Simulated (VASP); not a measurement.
Set up this calculation in VASP 6.6.1, as the native input.

| Quantity | Value |
| --- | --- |
| Task | single point |
| Functional | PBE |
| Potentials or basis | VASP PAW PBE potentials, release 64 (Au) |
| Cutoff | 520 eV |
| k mesh | 8 × 4 × 23 |
| Occupations | gaussian, width 0.1 eV |
| Spin | no spin polarisation |
| Dipole correction | no |
| Further INCAR settings | ALGO = Fast; EDIFF = 1e-06; NBANDS = 24; ISYM = 0 |

The structure of Au lies in POSCAR:

```
Au
1.0
    4.2144047896      0.0000000000      0.0000000000
    0.0000000000      8.4288095792      0.0000000000
   -2.1072023948      1.4048015965      1.4985836285
Au
3
Direct
    0.0000000000      0.6666666667      0.0000000000
    0.0000000000      0.3333333333      0.0000000000
    0.0000000000      0.0000000000      0.0000000000
```

The input as run:

INCAR

```
PREC = Accurate ; ENCUT = 520
EDIFF = 1E-6 ; ISMEAR = 0
SIGMA = 0.1 ; LREAL = False
LASPH = True ; NELM = 80
ALGO = Fast ; ISIF = 2
LWAVE = False ; LCHARG = False
GGA = PE ; NBANDS = 24
ISYM = 0
```

KPOINTS

```
regular mesh
0
Gamma
  8 4 23
```

Potentials or basis: VASP PAW PBE potentials, release 64 (Au).

Run with:

```console
$ cat potpaw_PBE.64/Au/POTCAR > POTCAR
$ mpirun -np 1 vasp_std > vasp.out
```

Results of the run:

```json
{
  "Pressure": "2.1 GPa",
  "Band gap on the k mesh": "zero (an odd number of electrons rules out a gap without spin polarisation)"
}
```

Caveat: spin-orbit coupling is left out, which moves the levels of the heavy elements.

It took 8.4 min on 1 thread of AMD EPYC 7R13 Processor (Zen 3), on a shared host, peak memory 0.46 GiB.
